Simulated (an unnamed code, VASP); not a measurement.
SiGe3 in VASP and in the unnamed code

```
Si Ge
1.0
     4.02147    0.00000    0.00000
     0.00000    4.02147    0.00000
     0.00000    0.00000    5.61314
Si Ge
1 3
Direct
  0.00000 0.00000 0.00000
  0.50000 0.50000 0.50000
  0.50000 0.00000 0.75754
  0.00000 0.50000 0.24246
```

Alike in both runs: task relaxation of cell and atoms; functional PBE; k mesh 10 × 10 × 6; occupations gaussian, width 0.01 eV; no spin polarisation.

```csv
,VASP,unnamed code
version,VASP 6.6.1,unnamed code
potentials or method,"VASP PAW PBE potentials, release 64 (Si, Ge_d)","scalar-relativistic, plane waves, PAW"
plane-wave cutoff (eV),500,420
valence electrons in the cell,46,46
```

```tsv
	VASP	unnamed code	unnamed code less VASP
gap on the k mesh at the Fermi level, each at its own relaxed structure (eV)	0.17	0.16	-0.007
relaxed volume (Å³/atom)	22.84	22.86	+0.020
relaxed length of the cell vector where the two differ most in proportion (Å)	5.673	5.676	+0.0029
```

Wall times: PBE cell relaxation in the unnamed code, 40 s on one thread. They ran on Intel Xeon 6975P-C (Granite Rapids). Each time covers all that its run computed. The hosts were shared, and the unnamed code was a development build.
